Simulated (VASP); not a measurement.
# Al17N16 (a cell with a defect) in VASP: a series of runs, part 2 of 2

VASP 6.6.1.

## 3. Single point, PBE

Contents of INCAR:

```
SYSTEM = Al17N16
PREC     = Accurate       ! precision mode
ENCUT    = 520            ! plane-wave cutoff, eV
EDIFF    = 1E-6           ! SCF threshold, eV
ISMEAR   = -1             ! smearing method
SIGMA    = 0.01           ! smearing width, eV
LREAL    = Auto         
LASPH    = .TRUE.         ! aspherical terms in the spheres
NELM     = 120            ! most SCF steps
ALGO     = Normal         ! electronic algorithm
ISIF     = 2              ! what is computed and relaxed
LWAVE    = .FALSE.        ! write WAVECAR
LCHARG   = .FALSE.        ! write CHGCAR
GGA      = PE             ! functional
NELECT   = 128.0        
NBANDS   = 88             ! bands
GGA_COMPAT= .FALSE.
```

Contents of KPOINTS:

```
regular mesh
0
G
  1 1 1
  0 0 0
```

Contents of POSCAR:

```
Al17N16
1.0
    6.2595139128      0.0000000578      0.0000000000
   -3.1297570064      5.4208980350      0.0000000000
    0.0000000000      0.0000000000     10.0348065929
Al N
17 16
Direct
    0.3556461211      0.1742593744      0.2291772885
    0.1757364395      0.3554471783      0.5167947502
    0.3330560405      0.1650924071      0.7524689436
    0.1677768970      0.3309583218      0.9969412402
    0.3343421166      0.6648409872      0.2546444534
    0.1744488454      0.8244614605      0.5142309191
    0.3329454696      0.6660469533      0.7614386978
    0.1666993139      0.8325610996      0.9978591256
    0.8218617855      0.1774835237      0.2183426311
    0.6658789191      0.3332615280      0.4981058167
    0.8330457390      0.1661502794      0.7538346808
    0.6651638507      0.3337373420      0.9842127136
    0.8249905263      0.6434686580      0.2286038096
    0.6435429934      0.8232568367      0.5169095428
    0.8338470915      0.6659228934      0.7525693345
    0.6681520134      0.8314913741      0.9968714328
   -0.0069233630      0.0053887852      0.3576238005
    0.3157210652      0.1604656359      0.4342696436
    0.1630409820      0.3200873991      0.1962700902
    0.3301530820      0.1648295756      0.9413895677
    0.1687260772      0.3338082651      0.6983054332
    0.3310985242      0.6679720805      0.4424571804
    0.1660416720      0.8334206724      0.1940861293
    0.3327390176      0.6662730293      0.9497209097
    0.1687702965      0.8299855898      0.6962522290
    0.8359806777      0.1626918637      0.4351506878
    0.6653653051      0.3333390710      0.1742785297
    0.8328253564      0.1665107495      0.9446819922
    0.6676681806      0.3313183730      0.6862794734
    0.8386896843      0.6832226169      0.4342736581
    0.6790572025      0.8360126349      0.1962759184
    0.8341542738      0.6688626248      0.9415835401
    0.6652039422      0.8304226936      0.6984096115
```

Potentials or basis: VASP PAW PBE potentials, release 64 (Al, N).

The run is started by

```bash
cat potpaw_PBE.64/Al/POTCAR potpaw_PBE.64/N/POTCAR > POTCAR
mpirun -np 1 vasp_gam > vasp.out
```

OUTCAR:

```text
SYSTEM = Al17N16
   PREC = Accurate
   ENCUT = 520
   EDIFF = 1E-6
   ISMEAR = -1
   LREAL = Auto
   LASPH = .TRUE.
   NELM = 120
   ISIF = 2
   GGA = PE
   NELECT = 128.0

 ion  position               nearest neighbor table
   1  0.356  0.174  0.229-  27 1.77  19 1.87  23 1.88  18 2.07  17 2.35   9 2.91  13 2.94   8 2.97
                            12 2.98   4 2.99   5 3.13   5 3.15  10 3.18  13 3.32   9 3.35
   2  0.176  0.355  0.517-  21 1.83  22 1.85  18 2.00  26 2.02  17 2.48  14 2.93   6 2.94   7 2.98
                            11 3.02   3 3.03   5 3.12  10 3.13  10 3.15   6 3.32  14 3.33
   3  0.333  0.165  0.752-  21 1.89  20 1.90  25 1.90  29 1.93  12 2.94   6 3.02   2 3.03   4 3.04
                             8 3.05  15 3.12   7 3.12  10 3.13  11 3.13  11 3.13  15 3.13   7 3.14
[... 363 lines left out ...]

 VOLUME and BASIS-vectors are now :
 -----------------------------------------------------------------------------
  energy-cutoff  :      520.00
  volume of cell :      340.50
      direct lattice vectors                 reciprocal lattice vectors
     6.259513913  0.000000058  0.000000000     0.159756813  0.092235641  0.000000000
    -3.129757006  5.420898035  0.000000000    -0.000000002  0.184471279  0.000000000
     0.000000000  0.000000000 10.034806593     0.000000000  0.000000000  0.099653141

 POSITION                                       TOTAL-FORCE (eV/Angst)
 -----------------------------------------------------------------------------------
      1.68078      0.94464      2.29975        -0.227673     -0.307501     -0.373944
     -0.01244      1.92684      5.18594        -0.094597     -0.030566     -0.510544
      1.56807      0.89495      7.55088         0.049851     -0.104584     -0.410182
      0.01438      1.79409     10.00411        -0.145964      0.022926     -0.293023
      0.01203      3.60404      2.55531         0.095315     -0.052397     -0.503449
     -1.48840      4.46932      5.16021        -0.066823      0.039826     -0.436214
[... 25 lines left out ...]
      3.12802      3.62584      9.44861         0.183474     -0.216530      0.367290
      1.56483      4.50164      7.00841        -0.199218      0.108716      0.651408
 -----------------------------------------------------------------------------------
    total drift:                                0.001648     -0.008668      0.015870

  FREE ENERGIE OF THE ION-ELECTRON SYSTEM (eV)
  ---------------------------------------------------
  free  energy   TOTEN  =      -253.1209997244 eV

  energy  without entropy=     -253.1209997244  energy(sigma->0) =     -253.12099972
```

OSZICAR:

```text
N       E                     dE             d eps       ncg     rms          rms(c)
DAV:   1     0.873575141443E+03    0.87358E+03   -0.68417E+04   176   0.140E+03
DAV:   2    -0.194428759285E+03   -0.10680E+04   -0.98344E+03   240   0.308E+02
DAV:   3    -0.289961787556E+03   -0.95533E+02   -0.94482E+02   208   0.966E+01
DAV:   4    -0.291788613815E+03   -0.18268E+01   -0.18222E+01   216   0.150E+01
DAV:   5    -0.291819475711E+03   -0.30862E-01   -0.30852E-01   208   0.194E+00    0.348E+01
DAV:   6    -0.253109503865E+03    0.38710E+02   -0.15311E+02   208   0.344E+01    0.123E+01
DAV:   7    -0.253194965495E+03   -0.85462E-01   -0.90241E+00   200   0.788E+00    0.874E+00
DAV:   8    -0.253160525484E+03    0.34440E-01   -0.10257E+00   200   0.373E+00    0.164E+00
DAV:   9    -0.253115218654E+03    0.45307E-01   -0.27415E-01   208   0.164E+00    0.781E-01
DAV:  10    -0.253118554538E+03   -0.33359E-02   -0.39740E-02   208   0.650E-01    0.369E-01
DAV:  11    -0.253120009822E+03   -0.14553E-02   -0.36129E-03   224   0.255E-01    0.204E-01
DAV:  12    -0.253120973218E+03   -0.96340E-03   -0.19056E-03   192   0.161E-01    0.544E-02
DAV:  13    -0.253120989202E+03   -0.15984E-04   -0.32425E-04   200   0.641E-02    0.336E-02
DAV:  14    -0.253120997042E+03   -0.78397E-05   -0.40146E-05   200   0.214E-02    0.294E-02
DAV:  15    -0.253121000683E+03   -0.36411E-05   -0.15645E-05   208   0.139E-02    0.140E-02
DAV:  16    -0.253120999635E+03    0.10475E-05   -0.15208E-05   232   0.131E-02    0.404E-03
DAV:  17    -0.253120999724E+03   -0.89077E-07   -0.15480E-06   120   0.462E-03
   1 F= -.25312100E+03 E0= -.25312100E+03  d E =-.506809E-12
```

Run time: 85 s. Hardware: 1 thread of Intel Xeon 8481C, shared host; peak memory 0.4 GiB.

Results:

- Free energy: -253.1210 eV
- Largest force: 0.786 eV/Å

Forces in eV/Å, atoms in the order of the input:
```
Al  -0.228 -0.308 -0.374
Al  -0.095 -0.031 -0.511
Al   0.050 -0.105 -0.410
Al  -0.146  0.023 -0.293
Al   0.095 -0.052 -0.503
Al  -0.067  0.040 -0.436
Al   0.108 -0.067 -0.504
Al  -0.174  0.097 -0.348
Al   0.480 -0.295 -0.259
Al  -0.056  0.031 -0.217
Al   0.173 -0.102 -0.423
Al  -0.130  0.073 -0.310
Al   0.156  0.350 -0.357
Al  -0.023  0.093 -0.514
Al   0.112  0.005 -0.412
Al  -0.094  0.110 -0.286
Al   0.103 -0.056  0.428
N   -0.340 -0.266 -0.026
N   -0.225  0.041  0.279
N    0.281 -0.043  0.368
N   -0.202  0.123  0.647
N    0.189 -0.111  0.755
N   -0.221  0.111  0.378
N    0.239 -0.129  0.642
N   -0.133  0.086  0.661
N    0.587 -0.327  0.039
N   -0.251  0.163  0.080
N    0.101 -0.067  0.404
N   -0.182  0.108  0.234
N    0.051  0.418 -0.024
N   -0.143  0.194  0.275
N    0.183 -0.217  0.367
N   -0.199  0.109  0.651
```

Levels at points of the mesh, in eV from the Fermi level:
| k point | band 60 | band 61 | band 62 | band 63 | band 64 | band 65 | band 66 | band 67 | band 68 | band 69 |
| --- | --- | --- | --- | --- | --- | --- | --- | --- | --- | --- |
| (0.00, 0.00, 0.00) | -0.69 | -0.64 | -0.32 | -0.29 | -0.28 | 3.17 | 3.70 | 4.24 | 4.29 | 4.43 |

Caveat: the k points lie up to 1.16 Å⁻¹ apart, too coarse for converged energies, forces and pressures; the cell carries a net charge on a neutralising background, which shifts energy and pressure; the cell is charged against a uniform background, so pressure and absolute levels hang on convention.
